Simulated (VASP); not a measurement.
# Te2Mo (Cm) in VASP: single point with PBE

Aim: the single point of Te2Mo with PBE.

Program: VASP 6.6.1. These are calculated values, not measurements. Logs are shortened: lines on timing, memory, paths and dates and some standing lists are left out, and cuts for length are marked.

### 1 The cell of the first run

The structure is monoclinic, space group Cm (No. 8). Conventional cell: a = 6.143 Å, b = 3.739 Å, c = 7.393 Å, α = 90.00°, β = 106.08°, γ = 90.00°. Within 3.8 Å of Mo (site symmetry m) lie 6 Te at 2.72 to 2.76 Å and 6 Mo at 3.60 to 3.74 Å. Within 3.8 Å of Te (site symmetry m) lie 3 Mo at 2.72 to 2.76 Å and 7 Te at 3.52 to 3.74 Å. Te (site symmetry m) has 3 Mo at 2.72 to 2.76 Å and 7 Te at 3.52 to 3.74 Å within 3.8 Å.

### 2 Single point, PBE (uniaxial x strain +5.4%)

Input file INCAR:

```
SYSTEM = Te2Mo
PREC = Accurate ; ENCUT = 500
EDIFF = 1E-6 ; ISMEAR = -1
SIGMA = 0.02 ; LREAL = .FALSE.
LASPH = .TRUE. ; NELM = 120
ALGO = Normal ; ISIF = 2
LWAVE = .FALSE. ; LCHARG = .FALSE.
GGA = PE ; NBANDS = 20
GGA_COMPAT = .FALSE.
```

Input file KPOINTS:

```
Automatic mesh
0
G
  8 8 8
  0 0 0
```

Input file POSCAR:

```
Te2Mo
1.0
    1.8697039429      1.0238775251      7.1041366953
   -1.8697039429      1.0238775251      7.1041366953
    0.0000000000     -2.0477550503      7.1041366953
Mo Te
1 2
Direct
   -0.0026988449     -0.0026988449      0.0053369148
    0.4174792230      0.4174792230      0.4128060777
    0.2518862885      0.2518862885      0.2485236741
```

Potentials or basis: VASP PAW PBE potentials, release 64 (Mo_sv, Te).

Started as:

```
cat potpaw_PBE.64/Mo_sv/POTCAR potpaw_PBE.64/Te/POTCAR > POTCAR
mpirun -np 1 vasp_std > vasp.out
```

OUTCAR:

```text
SYSTEM = Te2Mo
   PREC = Accurate
   ENCUT = 500
   EDIFF = 1E-6
   ISMEAR = -1
   LREAL = .FALSE.
   LASPH = .TRUE.
   NELM = 120
   ISIF = 2
   GGA = PE

 ion  position               nearest neighbor table
   1  0.997  0.997  0.005-   3 2.72   2 2.72   2 2.76   2 2.76   3 2.76   3 2.76
   2  0.417  0.417  0.413-   1 2.72   1 2.76   1 2.76   3 3.52
   3  0.252  0.252  0.249-   1 2.72   1 2.76   1 2.76   2 3.52

  LATTYP: Found a base centered monoclinic cell.
 ALAT       =     6.1432651508
 B/A-ratio  =     0.6087003888
 C/A-ratio  =     1.2034934546
 COS(beta)  =    -0.2769714551

  Lattice vectors:

 A1 = (   1.8697039429,   3.0716325754,   0.0000000000)
 A2 = (  -1.8697039429,   3.0716325754,   0.0000000000)
 A3 = (   0.0000000000,  -2.0477550503,   7.1041366953)

Analysis of symmetry for initial positions (statically):
=====================================================================
 Subroutine PRICEL returns:
 Original cell was already a primitive cell.

 Routine SETGRP: Setting up the symmetry group for a
 base centered monoclinic supercell.

 Subroutine GETGRP returns: Found  2 space group operations
 (whereof  2 operations were pure point group operations)
 out of a pool of  4 trial point group operations.

The static configuration has the point symmetry C_1h.

Analysis of symmetry for dynamics (positions and initial velocities):
=====================================================================
 Subroutine PRICEL returns:
 Original cell was already a primitive cell.

 Routine SETGRP: Setting up the symmetry group for a
 base centered monoclinic supercell.

 Subroutine GETGRP returns: Found  2 space group operations
 (whereof  2 operations were pure point group operations)
 out of a pool of  4 trial point group operations.

The dynamic configuration has the point symmetry C_1h.

 Subroutine INISYM returns: Found  2 space group operations
 (whereof  2 operations are pure point group operations),
 and found     1 'primitive' translations

----------------------------------------------------------------------------------------

                                     Primitive cell

  volume of cell :      81.5987

  direct lattice vectors                    reciprocal lattice vectors
     1.869703943  1.023877525  7.104136695     0.267422017  0.162779886  0.046921019
    -1.869703943  1.023877525  7.104136695    -0.267422017  0.162779886  0.046921019
     0.000000000 -2.047755050  7.104136695     0.000000000 -0.325559772  0.046921019

  length of vectors
     7.417066550  7.417066550  7.393379399     0.316565015  0.316565015  0.328923619

  position of ions in fractional coordinates (direct lattice)
     0.997301155  0.997301155  0.005336915
     0.417479223  0.417479223  0.412806078
     0.251886289  0.251886289  0.248523674

  ion indices of the primitive-cell ions
   primitive index   ion index
                 1           1
                 2           2
                 3           3

----------------------------------------------------------------------------------------

 KPOINTS: Automatic mesh

Automatic generation of k-mesh.
 Grid dimensions read from file:
 generate k-points for:    8    8    8

 Generating k-lattice:

  Cartesian coordinates                     Fractional coordinates (reciprocal lattice)
     0.033427752  0.020347486  0.005865127     0.125000000  0.000000000  0.000000000
    -0.033427752  0.020347486  0.005865127     0.000000000  0.125000000  0.000000000
     0.000000000 -0.040694971  0.005865127    -0.000000000 -0.000000000  0.125000000

  Length of vectors
     0.039570627  0.039570627  0.041115452

  Shift w.r.t. Gamma in fractional coordinates (k-lattice)
     0.000000000  0.000000000  0.000000000

 Subroutine IBZKPT returns following result:
 ===========================================

 Found    150 irreducible k-points:

 Following reciprocal coordinates:
            Coordinates               Weight
  0.000000  0.000000  0.000000      1.000000
  0.125000  0.000000  0.000000      4.000000
  0.250000  0.000000  0.000000      4.000000
  0.375000  0.000000  0.000000      4.000000
  0.500000  0.000000  0.000000      2.000000
  0.125000  0.125000  0.000000      2.000000
[... 16 lines left out ...]
  0.125000  0.000000  0.125000      4.000000
  0.250000  0.000000  0.125000      4.000000
 [... further k-points ...]
   k-points           NKPTS =    150   k-points in BZ     NKDIM =    150   number of bands    NBANDS=     20
   number of dos      NEDOS =    301   number of ions     NIONS =      3
   total plane-waves  NPLWV = 157464
   dimension x,y,z NGX =    54 NGY =   54 NGZ =   54
   dimension x,y,z NGXF=   108 NGYF=  108 NGZF=  108
   ions per type =               1   2
   NGX,Y,Z   is equivalent  to a cutoff of  12.10, 12.10, 12.14 a.u.
   NGXF,Y,Z  is equivalent  to a cutoff of  24.21, 24.21, 24.28 a.u.
 SYSTEM =  Te2Mo
   PREC   = accura    normal or accurate (medium, high low for compatibility)
   ISTART =      0    job   : 0-new  1-cont  2-samecut
   ICHARG =      2    charge: 1-file 2-atom 10-const
   ISPIN  =      1    spin polarized calculation?
   LNONCOLLINEAR =      F non collinear calculations
   LSORBIT =      F    spin-orbit coupling
   LASPH  =      T    aspherical Exc in radial PAW
   ENCUT  =  500.0 eV  36.75 Ry    6.06 a.u.  13.52 13.52 13.48*2*pi/ulx,y,z
   NELM   =    120;   NELMIN=  2; NELMDL= -5     # of ELM steps
   EDIFF  = 0.1E-05   stopping-criterion for ELM
   LREAL  =      F    real-space projection
   EDIFFG = 0.1E-04   stopping-criterion for IOM
   NSW    =      0    number of steps for IOM
   IBRION =     -1    ionic relax: 0-MD 1-quasi-New 2-CG
   NFREE  =      0    steps in history (QN), initial steepest desc. (CG)
   ISIF   =      2    stress and relaxation
   ISYM   =      2    0-nonsym 1-usesym 2-fastsym
   POTIM  = 0.5000    time-step for ionic-motion
   TEBEG  =    0.0;   TEEND  =   0.0 temperature during run
   PSTRESS=    0.0 pullay stress
   NELECT =      26.0000    total number of electrons
   NUPDOWN=      -1.0000    fix difference up-down
   EMIN   =  10.00;   EMAX   =-10.00  energy-range for DOS
   EFERMI =   0.00;   METHOD = LEGACY
   ISMEAR =    -1;   SIGMA  =   0.02  broadening in eV -4-tet -1-fermi 0-gaus
   EFERMI_NEDOS =   21; number of points for ismear=-14 and -15
   IALGO  =     38    algorithm
   IMIX   =      4    mixing-type and parameters
     AMIX     =   0.40;   BMIX     =  1.00
     AMIX_MAG =   1.60;   BMIX_MAG =  1.00
  volume/ion in A,a.u.               =      27.20       183.55
  Fermi-wavevector in a.u.,A,eV,Ry     =   1.118162  2.113020 17.011184  1.250287
  Thomas-Fermi vector in A             =   2.254791
   LORBIT       =      0    0 simple, 1 ext, 2 COOP (PROOUT), +10 PAW based schemes
   GGA     = PE    functional components
   LHFCALC =     F    Hartree Fock is set to
   AEXX    =    0.0000 exact exchange contribution
   IVDW    =     0    specifies the selected vdW correction
   LEPSILON=     F    determine dielectric tensor
   LRPA    =     F    only Hartree local field effects (RPA)
 non-spin polarized calculation
  energy-cutoff  :      500.00
  volume of cell :       81.60
 maximum number of plane-waves:      2097
   NGX = 27   NGY = 27   NGZ = 27

 number of electron      26.0000001 magnetization

 Free energy of the ion-electron system (eV)
  ---------------------------------------------------
  ext. energy  EPLUGINS =         0.00000000
  ---------------------------------------------------
  free energy    TOTEN  =       -17.95887838 eV

  energy without entropy =      -17.95887838  energy(sigma->0) =      -17.95887838

 E-fermi :   7.5000     XC(G=0):  -9.9681

 val. band max:        7.2248060382   @ k =   0.5000   0.5000   0.5000
 cond. band min:       7.8179142671   @ k =  -0.3750  -0.0000   0.2500
 fundamental gap:      0.5931082289
 Fermi energy:         7.5000212738

 k-point     1 :       0.0000    0.0000    0.0000
  band No.  band energies     occupation
      1     -53.8079      2.00000
      2     -27.9134      2.00000
      3     -27.9034      2.00000
      4     -27.8500      2.00000
      5      -5.5704      2.00000
      6      -4.2634      2.00000
[... 12 lines left out ...]
     19      14.0025      0.00000
     20      14.2808      0.00000

 k-point     2 :       0.1250    0.0000    0.0000
  band No.  band energies     occupation
      1     -53.8070      2.00000
      2     -27.9128      2.00000
      3     -27.9105      2.00000
      4     -27.8560      2.00000
      5      -5.3835      2.00000
      6      -4.1572      2.00000
[... 12 lines left out ...]
     19      14.1420      0.00000
     20      14.8681      0.00000

 k-point     3 :       0.2500    0.0000    0.0000
  band No.  band energies     occupation
      1     -53.8050      2.00000
      2     -27.9386      2.00000
      3     -27.9038      2.00000
      4     -27.8677      2.00000
      5      -4.8715      2.00000
      6      -3.8714      2.00000
[... 12 lines left out ...]
     19      13.5835      0.00000
     20      14.1389      0.00000

 k-point     4 :       0.3750    0.0000    0.0000
  band No.  band energies     occupation
      1     -53.8030      2.00000
      2     -27.9666      2.00000
      3     -27.8970      2.00000
      4     -27.8768      2.00000
      5      -4.2243      2.00000
      6      -3.5298      2.00000
[... 12 lines left out ...]
     19      13.0157      0.00000
     20      13.3629      0.00000

 k-point     5 :       0.5000    0.0000    0.0000
  band No.  band energies     occupation
      1     -53.8022      2.00000
      2     -27.9786      2.00000
      3     -27.8941      2.00000
      4     -27.8801      2.00000
      5      -3.8848      2.00000
      6      -3.3674      2.00000
[... 12 lines left out ...]
     19      12.7195      0.00000
     20      13.2586      0.00000

 k-point     6 :       0.1250    0.1250    0.0000
  band No.  band energies     occupation
      1     -53.8068      2.00000
      2     -27.9101      2.00000
      3     -27.9073      2.00000
      4     -27.8646      2.00000
      5      -5.3570      2.00000
      6      -4.1512      2.00000
[... 12 lines left out ...]
     19      14.1069      0.00000
     20      14.9495      0.00000

 k-point     7 :       0.2500    0.1250    0.0000
  band No.  band energies     occupation
      1     -53.8052      2.00000
      2     -27.9228      2.00000
      3     -27.9050      2.00000
      4     -27.8777      2.00000
      5      -4.9828      2.00000
      6      -3.9464      2.00000
[... 12 lines left out ...]
     19      14.3402      0.00000
     20      14.5938      0.00000
[... 277 lines left out ...]
 k-point    20 :      -0.3750    0.3750    0.0000
  band No.  band energies     occupation
      1     -53.8007      2.00000
      2     -27.9520      2.00000
      3     -27.9301      2.00000
      4     -27.8902      2.00000
      5      -3.5157      2.00000
      6      -3.1657      2.00000
[... 12 lines left out ...]
     19      12.4934      0.00000
     20      14.0557      0.00000

 k-point    21 :       0.5000    0.5000    0.0000
  band No.  band energies     occupation
      1     -53.8007      2.00000
      2     -27.9490      2.00000
      3     -27.9301      2.00000
      4     -27.8910      2.00000
      5      -3.6186      2.00000
      6      -3.2536      2.00000
[... 12 lines left out ...]
     19      12.5857      0.00000
     20      13.3496      0.00000

 k-point    22 :       0.0000    0.0000    0.1250
  band No.  band energies     occupation
      1     -53.8068      2.00000
      2     -27.9101      2.00000
      3     -27.9073      2.00000
      4     -27.8646      2.00000
      5      -5.3645      2.00000
      6      -4.1374      2.00000
[... 12 lines left out ...]
     19      14.1006      0.00000
     20      14.9167      0.00000

 k-point    23 :       0.1250    0.0000    0.1250
  band No.  band energies     occupation
      1     -53.8070      2.00000
      2     -27.9128      2.00000
      3     -27.9105      2.00000
      4     -27.8560      2.00000
      5      -5.3753      2.00000
      6      -4.1723      2.00000
[... 12 lines left out ...]
     19      14.1505      0.00000
     20      14.8747      0.00000

 k-point    24 :       0.2500    0.0000    0.1250
  band No.  band energies     occupation
      1     -53.8058      2.00000
      2     -27.9313      2.00000
      3     -27.9061      2.00000
      4     -27.8619      2.00000
      5      -5.0341      2.00000
      6      -4.0019      2.00000
[... 12 lines left out ...]
     19      14.5457      0.00000
     20      14.8130      0.00000

 [... further k-points ...]

------------------------ aborting loop because EDIFF is reached ----------------------------------------

  FORCE on cell =-STRESS in cart. coord.  units (eV):
  Direction    XX          YY          ZZ          XY          YZ          ZX
  --------------------------------------------------------------------------------------
  -------------------------------------------------------------------------------------
  Total       -1.9506687     -0.2150503      1.0248177      0.0000000     -0.0688891      0.0000000
  in kB      -38.3010503     -4.2224758     20.1221229      0.0000000     -1.3526257      0.0000000
  external PRESSURE =      -7.4671344 kB  Pullay stress =       0.0000000 kB

 VOLUME and BASIS-vectors are now :
 -----------------------------------------------------------------------------
  energy-cutoff  :      500.00
  volume of cell :       81.60
      direct lattice vectors                 reciprocal lattice vectors
     1.869703943  1.023877525  7.104136695     0.267422017  0.162779886  0.046921019
    -1.869703943  1.023877525  7.104136695    -0.267422017  0.162779886  0.046921019
     0.000000000 -2.047755050  7.104136695     0.000000000 -0.325559772  0.046921019

 POSITION                                       TOTAL-FORCE (eV/Angst)
 -----------------------------------------------------------------------------------
      0.00000      2.03130     14.20784         0.000000     -0.041946      0.001123
      0.00000      0.00957      8.86429         0.000000      0.019226      0.189057
      0.00000      0.00689      5.34442         0.000000      0.022721     -0.190180
 -----------------------------------------------------------------------------------
    total drift:                                0.000000     -0.000147     -0.000015

  FREE ENERGIE OF THE ION-ELECTRON SYSTEM (eV)
  ---------------------------------------------------
  free  energy   TOTEN  =       -17.9588783813 eV

  energy  without entropy=      -17.9588783761  energy(sigma->0) =      -17.95887838
```

It took 17 min on 1 thread of Oxide Virtual Turin-like, shared host; peak memory 0.5 GiB.

Results:

| Quantity | Value |
| --- | --- |
| Free energy | -17.9589 eV |
| Pressure | -0.7 GPa |
| Largest force | 0.192 eV/Å |
| Band gap on the k mesh | 0.59 eV (least direct gap 1.06 eV) |

Forces on the atoms (eV/Å):
```
Mo   0.000 -0.042  0.001
Te   0.000  0.019  0.189
Te   0.000  0.023 -0.190
```

Stress tensor (GPa, compression positive):
```
-3.83  0.00  0.00
 0.00 -0.42 -0.14
 0.00 -0.14  2.01
```

Caveat: the cell differs from its parent crystal (uniaxial x strain +5.4%); the stress differs along the axes, from -4 to 2 GPa; spin-orbit coupling is left out, which moves the levels of the heavy elements. A k mesh can miss the band edges.
